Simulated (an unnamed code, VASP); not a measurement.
# One calculation of Tl2Re, two programs

```xyz
6
Lattice="7.3778 0.0000 0.0000 0.0000 7.3778 0.0000 0.0000 0.0000 2.9265" Properties=species:S:1:pos:R:3 pbc="T T T"
Tl    1.9523    1.9523    0.0000
Tl    1.7366    5.6412    1.4632
Tl    5.4255    5.4255    0.0000
Tl    5.6412    1.7366    1.4632
Re    0.0000    0.0000    0.0000
Re    3.6889    3.6889    1.4632
```

Alike in both runs: functional PBE; k mesh 6 × 6 × 12; occupations gaussian, width 0.1 eV; no spin polarisation.

The unnamed code relaxed the structure, and its values are those at the end. VASP's run is a single point on that final structure, the one shown.

```csv
,VASP,unnamed code
version,VASP 6.6.1,unnamed code
potentials or method,"VASP PAW PBE potentials, release 64 (Tl_d, Re)","scalar-relativistic, plane waves, PAW"
plane-wave cutoff (eV),520,420
valence electrons in the cell,66,82
```

|  | VASP | unnamed code | unnamed code less VASP |
| --- | --- | --- | --- |
| gap on the k mesh at the Fermi level (eV) | none | none | - |
| pressure (GPa) | -0.2 | 0.0 | +0.15 |

A gap of «none» marks a metal or a gap that the smearing closes. VASP's potentials hold 66 valence electrons a cell and the unnamed code's 82, so a difference there can come from the potentials and not from the codes.

Spin-orbit coupling is off throughout.

Time and hardware:

- unnamed code: 104 s of wall time on 1 thread of an Arm Neoverse V2, started by `dft run input.yaml --threads 1 --pin off --max-ram 2560MiB --backend cpu --events-out ev --progress --plain --runs-dir out`.

Each run was timed once on a shared host, so it is rough. The unnamed code's time covers its whole relaxation, of 4 steps. The unnamed code was a development build. These times show the scale of the cost.
